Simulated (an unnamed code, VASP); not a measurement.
NaInTe in VASP and in the unnamed code

```xyz
3
Lattice="4.6556 0.0000 0.0000 0.0000 4.6556 0.0000 0.0000 0.0000 5.8273" Properties=species:S:1:pos:R:3 pbc="T T T"
Na    0.0000    0.0000    0.0000
In    2.3278    2.3278    2.9136
Te    0.0000    0.0000    2.9136
```

Alike in both runs: task relaxation of cell and atoms; functional PBE; k mesh 10 × 10 × 8; occupations gaussian, width 0.1 eV; no spin polarisation.

```csv
,VASP,unnamed code
version,VASP 6.6.1,unnamed code
potentials or method,"VASP PAW PBE potentials, release 64 (Na_pv, In_d, Te)","scalar-relativistic, plane waves, PAW"
plane-wave cutoff (eV),600,420
valence electrons in the cell,26,38
```

VASP gave:

* gap on the k mesh at the Fermi level, each at its own relaxed structure (eV): none
* relaxed volume (Å³/atom): 44.25
* relaxed length of the cell vector where the two differ most in proportion (Å): 4.773

Question: Which values does the unnamed code return?

Answer: gap on the k mesh at the Fermi level, each at its own relaxed structure (eV): none; relaxed volume (Å³/atom): 44.24; relaxed length of the cell vector where the two differ most in proportion (Å): 4.772.

A gap of «none» marks a metal or a gap that the smearing closes. VASP's potentials hold 26 valence electrons a cell and the unnamed code's 38, so a difference there can come from the potentials and not from the codes.

Neither program's run includes spin-orbit coupling.

How long it took:

- unnamed code: 45 s of wall time on 1 thread of an AMD EPYC 7R13 (Zen 3), started by `dft run input.yaml --threads 1 --pin off --max-ram 2560MiB --backend cpu --events-out ev --progress --plain --runs-dir out`.

Each run was timed once on a host shared with other jobs, which can slow it. The unnamed code's time covers its whole relaxation, of 4 steps. The unnamed code was a development build.
